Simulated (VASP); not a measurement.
Write the native input for VASP 6.6.1 that does the following.

```yaml
Task: single point
Functional: PBE
Potentials_or_basis: VASP PAW PBE potentials, release 64 (W_sv)
Cutoff: 500 eV
k_mesh: 18 × 18 × 18
Occupations: gaussian, width 0.1 eV
Spin: no spin polarisation
Dipole_correction: no
Further_INCAR_settings: ALGO = Normal; EDIFF = 1e-06; NBANDS = 13
```

The structure of W lies in POSCAR:

```
W
1.0
   -1.5918580601      1.5918580601      1.5918580601
    1.5918580601     -1.5918580601      1.5918580601
    1.5918580601      1.5918580601     -1.5918580601
W
1
Direct
    0.0000000000      0.0000000000      0.0000000000
```

These files were run (other wordings do the same):

INCAR

```
SYSTEM = W
ALGO = Normal
EDIFF = 1E-6
ENCUT = 500
GGA = PE
GGA_COMPAT = .FALSE.
ISIF = 2
ISMEAR = 0
LASPH = .TRUE.
LCHARG = .FALSE.
LREAL = .FALSE.
LWAVE = .FALSE.
NBANDS = 13
NELM = 120
PREC = Accurate
SIGMA = 0.1
```

KPOINTS

```
k-points
0
G
  18 18 18
  0 0 0
```

Potentials or basis: VASP PAW PBE potentials, release 64 (W_sv).

The run is started by

```bash
$ cat potpaw_PBE.64/W_sv/POTCAR > POTCAR
$ mpirun -np 1 vasp_std > vasp.out
```

It gave:

```
Pressure               : 0.4 GPa
Band gap on the k mesh : zero (bands 7 and 8 overlap by 6.24 eV)
```

Caveat: spin-orbit coupling is left out, which moves the levels of the heavy elements.

Wall time 22 s on 1 thread of Intel(R) Xeon(R) Processor (Emerald Rapids), on a shared host, peak memory 0.15 GiB.
